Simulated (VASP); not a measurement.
Write the native input for VASP 6.6.1 that does the following.

* Task: single point
* Functional: RPBE
* Potentials or basis: VASP PAW PBE potentials, release 64 (Br, Li_sv)
* Cutoff: 750 eV
* k mesh: 8 × 8 × 8
* Occupations: tetrahedron
* Spin: collinear spin, zero start
* Starting moments: [0.0, 0.0] μB
* Fixed moment: 0 μB
* Dipole correction: no
* Further INCAR settings: ALGO = Normal; EDIFF = 1e-06; NBANDS = 16

The structure of LiBr lies in POSCAR:

```
LiBr
1.0
    0.0000000000      2.7506500000      2.7506500000
    2.7506500000      0.0000000000      2.7506500000
    2.7506500000      2.7506500000      0.0000000000
Br Li
1 1
Direct
    0.5000000000      0.5000000000      0.5000000000
    0.0000000000      0.0000000000      0.0000000000
```

The input as run:

INCAR

```
SYSTEM = LiBr
ALGO     = Normal         ! electronic algorithm
EDIFF    = 1E-6           ! SCF threshold, eV
ENCUT    = 750            ! plane-wave cutoff, eV
GGA      = RP             ! functional
GGA_COMPAT= .False.      
ISIF     = 2              ! what is computed and relaxed
ISMEAR   = -5             ! smearing method
ISPIN    = 2              ! spin polarisation
LASPH    = .True.         ! aspherical terms in the spheres
LCHARG   = .False.        ! write CHGCAR
LORBIT   = 11             ! projections on sites
LREAL    = .False.        ! projectors in reciprocal space
LWAVE    = .False.        ! write WAVECAR
MAGMOM   = 0 0            ! initial moments
NBANDS   = 16             ! bands
NELM     = 200            ! most SCF steps
NUPDOWN  = 0.0            ! fixed moment
PREC     = Accurate       ! precision mode
SIGMA    = 0.05           ! smearing width, eV
```

KPOINTS

```
k-points
0
Gamma
  8 8 8
  0 0 0
```

Potentials or basis: VASP PAW PBE potentials, release 64 (Br, Li_sv).

Command:

```bash
$ cat potpaw_PBE.64/Br/POTCAR potpaw_PBE.64/Li_sv/POTCAR > POTCAR
$ mpirun -np 1 vasp_std > vasp.out
```

Results of the run:

The pressure is 1.6 GPa and the net moment is 0.00 μB per cell. The valence electrons inside the program's atomic spheres are Br 4.94; Li 2.03.

Caveat: the PAW data sets were made with another functional, which shifts forces and pressure a little; the total moment is fixed, so each spin has its own Fermi level.

Run time: 110 s on 1 thread of Intel Xeon 8259CL, with other jobs on the host, peak memory 0.26 GiB.
